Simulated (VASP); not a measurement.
# Al (Pmmm) in VASP: single point with LDA

Aim: the single point of Al with LDA.

Everything below comes from runs of VASP 6.6.1. Logs are shortened: lines on timing, memory, paths and dates and some standing lists are left out, and cuts for length are marked.

### 1 The cell of the first run

It takes space group Pmmm (No. 47, orthorhombic). Conventional cell: a = 3.146 Å, b = 4.890 Å, c = 5.340 Å, α = 90.00°, β = 90.00°, γ = 90.00°. Al (site symmetry mmm) has 2 Al at 3.15 Å within 4.1 Å.

### 2 Single point, LDA

The input, INCAR:

```
SYSTEM = Al
ALGO     = Normal         ! electronic algorithm
EDIFF    = 1E-6           ! SCF threshold, eV
ENCUT    = 500            ! plane-wave cutoff, eV
GGA      = CA             ! functional
GGA_COMPAT= .FALSE.      
ISIF     = 2              ! what is computed and relaxed
ISMEAR   = 0              ! smearing method
LASPH    = .TRUE.         ! aspherical terms in the spheres
LCHARG   = .TRUE.         ! write CHGCAR
LELF     = .TRUE.         ! ELF
LREAL    = .FALSE.        ! projectors in reciprocal space
LVHAR    = .TRUE.       
LWAVE    = .FALSE.        ! write WAVECAR
NBANDS   = 8              ! bands
NELM     = 120            ! most SCF steps
PREC     = Accurate       ! precision mode
SIGMA    = 0.15           ! smearing width, eV
```

The input, KPOINTS:

```
k-points
0
G
  7 5 5
  0 0 0
```

The input, POSCAR:

```
Al
1.0
    3.1457100000      0.0000000000      0.0000000000
    0.0000000000      4.8904600000      0.0000000000
    0.0000000000      0.0000000000      5.3401900000
Al
1
Direct
    0.5000000000      0.0000000000      0.1677600000
```

Potentials or basis: VASP PAW LDA potentials, release 64 (Al).

Launch:

```
$ cat potpaw_LDA.64/Al/POTCAR > POTCAR
$ mpirun -np 1 vasp_std > vasp.out
```

OUTCAR:

```text
SYSTEM = Al
   EDIFF = 1E-6
   ENCUT = 500
   GGA = CA
   ISIF = 2
   ISMEAR = 0
   LASPH = .TRUE.
   LREAL = .FALSE.
   NELM = 120
   PREC = Accurate

 ion  position               nearest neighbor table
   1  0.500  0.000  0.168-

  LATTYP: Found a simple orthorhombic cell.
 ALAT       =     3.1457100000
 B/A-ratio  =     1.5546442615
 C/A-ratio  =     1.6976103964

  Lattice vectors:

 A1 = (   3.1457100000,   0.0000000000,   0.0000000000)
 A2 = (   0.0000000000,   4.8904600000,   0.0000000000)
 A3 = (   0.0000000000,   0.0000000000,   5.3401900000)

Analysis of symmetry for initial positions (statically):
=====================================================================
 Subroutine PRICEL returns:
 Original cell was already a primitive cell.

 Routine SETGRP: Setting up the symmetry group for a
 simple orthorhombic supercell.

 Subroutine GETGRP returns: Found  8 space group operations
 (whereof  4 operations were pure point group operations)
 out of a pool of  8 trial point group operations.

The static configuration has the point symmetry C_2v.
 The point group associated with its full space group is D_2h.

Analysis of symmetry for dynamics (positions and initial velocities):
=====================================================================
 Subroutine PRICEL returns:
 Original cell was already a primitive cell.

 Routine SETGRP: Setting up the symmetry group for a
 simple orthorhombic supercell.

 Subroutine GETGRP returns: Found  8 space group operations
 (whereof  4 operations were pure point group operations)
 out of a pool of  8 trial point group operations.

The dynamic configuration has the point symmetry C_2v.
 The point group associated with its full space group is D_2h.

 Subroutine INISYM returns: Found  8 space group operations
 (whereof  4 operations are pure point group operations),
 and found     1 'primitive' translations

----------------------------------------------------------------------------------------

                                     Primitive cell

  volume of cell :      82.1533

  direct lattice vectors                    reciprocal lattice vectors
     3.145710000  0.000000000  0.000000000     0.317893258  0.000000000  0.000000000
     0.000000000  4.890460000  0.000000000     0.000000000  0.204479742  0.000000000
     0.000000000  0.000000000  5.340190000     0.000000000  0.000000000  0.187259255

  length of vectors
     3.145710000  4.890460000  5.340190000     0.317893258  0.204479742  0.187259255

  position of ions in fractional coordinates (direct lattice)
     0.500000000  0.000000000  0.167760000

  ion indices of the primitive-cell ions
   primitive index   ion index
                 1           1

----------------------------------------------------------------------------------------

 KPOINTS: k-points

Automatic generation of k-mesh.
 Grid dimensions read from file:
 generate k-points for:    7    5    5

 Generating k-lattice:

  Cartesian coordinates                     Fractional coordinates (reciprocal lattice)
     0.045413323  0.000000000  0.000000000     0.142857143  0.000000000  0.000000000
     0.000000000  0.040895948  0.000000000     0.000000000  0.200000000  0.000000000
     0.000000000  0.000000000  0.037451851     0.000000000  0.000000000  0.200000000

  Length of vectors
     0.045413323  0.040895948  0.037451851

  Shift w.r.t. Gamma in fractional coordinates (k-lattice)
     0.000000000  0.000000000  0.000000000

 Subroutine IBZKPT returns following result:
 ===========================================

 Found     36 irreducible k-points:

 Following reciprocal coordinates:
            Coordinates               Weight
  0.000000  0.000000  0.000000      1.000000
  0.142857  0.000000  0.000000      2.000000
  0.285714  0.000000  0.000000      2.000000
  0.428571  0.000000  0.000000      2.000000
  0.000000  0.200000  0.000000      2.000000
  0.142857  0.200000  0.000000      4.000000
[... 16 lines left out ...]
  0.285714  0.400000  0.200000      8.000000
  0.428571  0.400000  0.200000      8.000000
 [... further k-points ...]
   k-points           NKPTS =     36   k-points in BZ     NKDIM =     36   number of bands    NBANDS=      8
   number of dos      NEDOS =    301   number of ions     NIONS =      1
   total plane-waves  NPLWV =  34560
   dimension x,y,z NGX =    24 NGY =   36 NGZ =   40
   dimension x,y,z NGXF=    48 NGYF=   72 NGZF=   80
   ions per type =               1
   NGX,Y,Z   is equivalent  to a cutoff of  12.68, 12.24, 12.45 a.u.
   NGXF,Y,Z  is equivalent  to a cutoff of  25.37, 24.48, 24.90 a.u.
 SYSTEM =  Al
   PREC   = accura    normal or accurate (medium, high low for compatibility)
   ISTART =      0    job   : 0-new  1-cont  2-samecut
   ICHARG =      2    charge: 1-file 2-atom 10-const
   ISPIN  =      1    spin polarized calculation?
   LNONCOLLINEAR =      F non collinear calculations
   LSORBIT =      F    spin-orbit coupling
   LASPH  =      T    aspherical Exc in radial PAW
   ENCUT  =  500.0 eV  36.75 Ry    6.06 a.u.   5.74  8.92  9.74*2*pi/ulx,y,z
   NELM   =    120;   NELMIN=  2; NELMDL= -5     # of ELM steps
   EDIFF  = 0.1E-05   stopping-criterion for ELM
   LREAL  =      F    real-space projection
   EDIFFG = 0.1E-04   stopping-criterion for IOM
   NSW    =      0    number of steps for IOM
   IBRION =     -1    ionic relax: 0-MD 1-quasi-New 2-CG
   NFREE  =      0    steps in history (QN), initial steepest desc. (CG)
   ISIF   =      2    stress and relaxation
   ISYM   =      2    0-nonsym 1-usesym 2-fastsym
   POTIM  = 0.5000    time-step for ionic-motion
   TEBEG  =    0.0;   TEEND  =   0.0 temperature during run
   PSTRESS=    0.0 pullay stress
   NELECT =       3.0000    total number of electrons
   NUPDOWN=      -1.0000    fix difference up-down
   EMIN   =  10.00;   EMAX   =-10.00  energy-range for DOS
   EFERMI =   0.00;   METHOD = LEGACY
   ISMEAR =     0;   SIGMA  =   0.15  broadening in eV -4-tet -1-fermi 0-gaus
   EFERMI_NEDOS =   21; number of points for ismear=-14 and -15
   IALGO  =     38    algorithm
   IMIX   =      4    mixing-type and parameters
     AMIX     =   0.40;   BMIX     =  1.00
     AMIX_MAG =   1.60;   BMIX_MAG =  1.00
  volume/ion in A,a.u.               =      82.15       554.40
  Fermi-wavevector in a.u.,A,eV,Ry     =   0.543134  1.026374  4.013642  0.294994
  Thomas-Fermi vector in A             =   1.571474
   LORBIT       =      0    0 simple, 1 ext, 2 COOP (PROOUT), +10 PAW based schemes
   GGA     = CA    functional components
   LHFCALC =     F    Hartree Fock is set to
   AEXX    =    0.0000 exact exchange contribution
   IVDW    =     0    specifies the selected vdW correction
   LEPSILON=     F    determine dielectric tensor
   LRPA    =     F    only Hartree local field effects (RPA)
 non-spin polarized calculation
 Gauss-broadening in eV      SIGMA  =   0.15
  energy-cutoff  :      500.00
  volume of cell :       82.15
 maximum number of plane-waves:      2105
 NGX is ok and might be reduce to    24
   NGX = 11   NGY = 17   NGZ = 19

 number of electron       3.0000000 magnetization

 Free energy of the ion-electron system (eV)
  ---------------------------------------------------
  ext. energy  EPLUGINS =         0.00000000
  ---------------------------------------------------
  free energy    TOTEN  =        -1.82454834 eV

  energy without entropy =       -1.80345621  energy(sigma->0) =       -1.81400227

 E-fermi :  -1.2968     XC(G=0):  -5.1136

 val. band max:       -1.3103657082   @ k =   0.1429   0.4000   0.4000
 cond. band min:      -1.2889733799   @ k =   0.4286   0.4000   0.4000
 fundamental gap:      0.0213923283
 Fermi energy:        -1.2967772032

 k-point     1 :       0.0000    0.0000    0.0000
  band No.  band energies     occupation
      1      -6.6194      2.00000
      2      -0.4656      0.00000
      3       0.0393      0.00000
      4       1.6780      0.00000
      5       3.0086      0.00000
      6       6.4869      0.00000
      7       6.8406      0.00000
      8       7.9111      0.00000

 k-point     2 :       0.1429    0.0000    0.0000
  band No.  band energies     occupation
      1      -6.3230      2.00000
      2      -0.1949      0.00000
      3       0.3051      0.00000
      4       1.9670      0.00000
      5       3.2971      0.00000
      6       3.8675      0.00000
      7       7.1225      0.00000
      8       8.1557      0.00000

 k-point     3 :       0.2857    0.0000    0.0000
  band No.  band energies     occupation
      1      -5.4459      2.00000
      2       0.5890      0.00000
      3       0.7889      0.00000
      4       1.0717      0.00000
      5       2.9511      0.00000
      6       4.2094      0.00000
      7       7.2248      0.00000
      8       7.7533      0.00000

 k-point     4 :       0.4286    0.0000    0.0000
  band No.  band energies     occupation
      1      -4.0811      2.00000
      2      -1.6452      1.99898
      3       1.6669      0.00000
      4       2.1071      0.00000
      5       4.4523      0.00000
      6       5.0762      0.00000
      7       5.5877      0.00000
      8       5.6477      0.00000

 k-point     5 :       0.0000    0.2000    0.0000
  band No.  band energies     occupation
      1      -6.5231      2.00000
      2      -0.9184      0.00036
      3      -0.3694      0.00000
      4       2.1632      0.00000
      5       4.1280      0.00000
      6       5.4475      0.00000
      7       6.5348      0.00000
      8       6.5584      0.00000
[... 177 lines left out ...]
 k-point    22 :       0.1429    0.4000    0.2000
  band No.  band energies     occupation
      1      -5.9999      2.00000
      2      -1.4800      1.91588
      3      -0.4713      0.00000
      4       3.1723      0.00000
      5       3.8458      0.00000
      6       4.4207      0.00000
      7       6.4712      0.00000
      8       8.0068      0.00000

 k-point    23 :       0.2857    0.4000    0.2000
  band No.  band energies     occupation
      1      -5.1246      2.00000
      2      -0.6448      0.00000
      3       0.3295      0.00000
      4       1.0666      0.00000
      5       4.0399      0.00000
      6       5.0888      0.00000
      7       5.8634      0.00000
      8       7.1065      0.00000

 k-point    24 :       0.4286    0.4000    0.2000
  band No.  band energies     occupation
      1      -3.7596      2.00000
      2      -1.3633      1.46943
      3       0.5767      0.00000
      4       1.4588      0.00000
      5       3.5105      0.00000
      6       4.6248      0.00000
      7       5.5938      0.00000
      8       6.6723      0.00000

 [... further k-points ...]

------------------------ aborting loop because EDIFF is reached ----------------------------------------

  FORCE on cell =-STRESS in cart. coord.  units (eV):
  Direction    XX          YY          ZZ          XY          YZ          ZX
  --------------------------------------------------------------------------------------
  -------------------------------------------------------------------------------------
  Total       -1.6728550     -0.9392106     -0.5507338      0.0000000      0.0000000      0.0000000
  in kB      -32.6244927    -18.3167513    -10.7405678      0.0000000      0.0000000      0.0000000
  external PRESSURE =     -20.5606040 kB  Pullay stress =       0.0000000 kB

 VOLUME and BASIS-vectors are now :
 -----------------------------------------------------------------------------
  energy-cutoff  :      500.00
  volume of cell :       82.15
      direct lattice vectors                 reciprocal lattice vectors
     3.145710000  0.000000000  0.000000000     0.317893258  0.000000000  0.000000000
     0.000000000  4.890460000  0.000000000     0.000000000  0.204479742  0.000000000
     0.000000000  0.000000000  5.340190000     0.000000000  0.000000000  0.187259255

 POSITION                                       TOTAL-FORCE (eV/Angst)
 -----------------------------------------------------------------------------------
      1.57285      0.00000      0.89587         0.000000      0.000000     -0.000000
 -----------------------------------------------------------------------------------
    total drift:                               -0.000000      0.000000      0.000003

  FREE ENERGIE OF THE ION-ELECTRON SYSTEM (eV)
  ---------------------------------------------------
  free  energy   TOTEN  =        -1.8245483384 eV

  energy  without entropy=       -1.8034562076  energy(sigma->0) =       -1.81400227
```

It took 6 s on 1 thread of Intel Xeon Platinum 8559C (Emerald Rapids), shared host; peak memory 0.15 GiB.

What came out:

```
Free energy : -1.8245 eV
Pressure    : -2.1 GPa
```

Stress tensor (GPa, compression positive):
```
-3.26  0.00  0.00
 0.00 -1.83  0.00
 0.00  0.00 -1.07
```

Levels at points of the mesh, in eV from the Fermi level:
| k point | band 1 | band 2 | band 3 | band 4 |
| --- | --- | --- | --- | --- |
| (0.00, 0.00, 0.00) | -5.32 | 0.83 | 1.34 | 2.97 |
